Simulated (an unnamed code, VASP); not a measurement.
Two plane-wave programs on Br

```
Br
1.0
     3.94554    0.00000    0.00000
    -1.97277    3.41694    0.00000
     0.00000    0.00000    8.38534
Br
4
Direct
  0.00000 0.00000 0.00000
  0.00000 0.00000 0.50000
  0.33333 0.66667 0.75000
  0.66667 0.33333 0.25000
```

Alike in both runs: functional r2SCAN; k mesh 15 × 15 × 6; occupations gaussian, width 0.1 eV; no spin polarisation.

The unnamed code relaxed the structure, and its values are those at the end. VASP's run is a single point on that final structure, the one shown.

|  | VASP | unnamed code |
| --- | --- | --- |
| version | VASP 6.6.1 | unnamed code |
| potentials or method | VASP PAW PBE potentials, release 64 (Br) | scalar-relativistic, plane waves, PAW |
| plane-wave cutoff (eV) | 520 | 500 |
| valence electrons in the cell | 28 | 28 |

|  | VASP | unnamed code | unnamed code less VASP |
| --- | --- | --- | --- |
| gap on the k mesh at the Fermi level (eV) | none | none | - |
| pressure (GPa) | 0.0 | 0.0 | +0.04 |

VASP's potentials were made for PBE, not for r2SCAN. A gap of «none» marks a metal or a gap that the smearing closes. The functional is the same, so the differences come from potentials, cutoffs and numerics.
